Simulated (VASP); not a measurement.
# CoSi2: single point with PBEsol

CoSi2:

```
Co Si
1.0
     2.68614    2.68614    0.00000
    -2.68614    2.68614    0.00000
     0.00000    0.00000    5.07345
Co Si
2 4
Direct
  0.00000 0.00000 0.00000
  0.50000 0.50000 0.50000
  0.00000 0.50000 0.75000
  0.50000 0.00000 0.75000
  0.50000 0.00000 0.25000
  0.00000 0.50000 0.25000
```

This cell differs from its parent crystal: uniaxial strain along c: -4.5 %.

```
Program                : VASP 6.6.1
Task                   : single point
Functional             : PBEsol
Potentials or basis    : VASP PAW PBE potentials, release 64 (Co, Si)
Cutoff                 : 520 eV
k mesh                 : 10 × 10 × 8
Occupations            : gaussian, width 0.1 eV
Spin                   : no spin polarisation
Dipole correction      : no
Further INCAR settings : ALGO = Normal; EDIFF = 1e-07; NBANDS = 26
```

```
Pressure               : 5.2 GPa
Band gap on the k mesh : zero (bands 17 and 18 overlap by 2.99 eV)
```

Stress tensor (GPa, compression positive):
```
 2.73  0.00  0.00
 0.00  2.73  0.00
 0.00  0.00 10.26
```

Levels at points of the mesh, in eV from the Fermi level:
| k point | band 13 | band 14 | band 15 | band 16 | band 17 | band 18 | band 19 | band 20 | band 21 | band 22 |
| --- | --- | --- | --- | --- | --- | --- | --- | --- | --- | --- |
| (0.00, 0.00, 0.00) | -1.90 | -1.89 | -1.45 | 1.33 | 1.51 | 2.74 | 3.12 | 3.26 | 3.26 | 3.87 |
| (0.50, 0.00, 0.00) | -1.61 | -1.61 | -0.95 | -0.95 | 0.16 | 0.16 | 2.29 | 2.29 | 4.65 | 4.65 |
| (0.50, 0.50, 0.00) | -2.13 | -2.13 | -1.94 | -1.94 | -1.37 | -1.37 | 1.96 | 1.96 | 3.04 | 3.04 |
| (0.00, 0.00, 0.50) | -0.38 | -0.38 | -0.38 | -0.38 | 0.25 | 0.25 | 1.45 | 1.45 | 3.23 | 3.23 |
| (0.50, 0.00, 0.50) | -1.71 | -1.71 | -0.67 | -0.67 | -0.31 | -0.31 | 2.94 | 2.94 | 3.51 | 3.51 |
| (0.50, 0.50, 0.50) | -2.27 | -2.27 | -1.61 | -1.61 | -0.60 | -0.60 | 4.18 | 4.18 | 4.18 | 4.18 |

Wall time 5.8 min on 1 thread of Intel Xeon 8259CL, on a shared host, peak memory 0.29 GiB.

Caveat: the cell differs from its parent crystal (uniaxial strain along c: -4.5 %); the stress differs along the axes, from 3 to 10 GPa; the PAW data sets were made with another functional, which shifts forces and pressure a little; the run has no spin polarisation. Spin polarisation is off, so any magnetic state and its effect on volume and gap are missing.
